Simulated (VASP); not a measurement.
Input of a VASP 6.6.1 run:

File INCAR:

```
SYSTEM = TaTe
  ALGO = Normal
  EDIFF = 1E-6
  ENCUT = 500
  GGA = PE
  GGA_COMPAT = .FALSE.
  ISIF = 2
  ISMEAR = 0
  LASPH = .TRUE.
  LCHARG = .FALSE.
  LREAL = .FALSE.
  LWAVE = .FALSE.
  NBANDS = 16
  NELM = 120
  PREC = Accurate
  SIGMA = 0.015
```

KPOINTS

```
k-points
0
G
  7 7 7
  0 0 0
```

The input POSCAR:

```
TaTe
1.0
    3.6169455900      0.0000000000      0.0000000000
    0.0000000000      3.6169455900      0.0000000000
    0.0000000000      0.0000000000      3.6169455900
Ta Te
1 1
Direct
    0.0000000000      0.0000000000      0.0000000000
    0.5000000000      0.5000000000      0.5000000000
```

Potentials or basis: VASP PAW PBE potentials, release 64 (Ta_pv, Te).

Launch:

```bash
$ cat potpaw_PBE.64/Ta_pv/POTCAR potpaw_PBE.64/Te/POTCAR > POTCAR
$ mpirun -np 1 vasp_std > vasp.out
```

Problem. What does it give for the pressure?

Solution. -16.6 GPa.

Problem. What does it give for the band gap on the k mesh?

Solution. Zero (an odd number of electrons rules out a gap without spin polarisation).

Caveat: the cell stands under tension; spin-orbit coupling is left out, which moves the levels of the heavy elements.

Time and hardware: the PBE single point behind this (2 atoms in its input) took 22 s of wall time on one MPI rank of Intel Xeon 8259CL. The host was shared with other jobs.
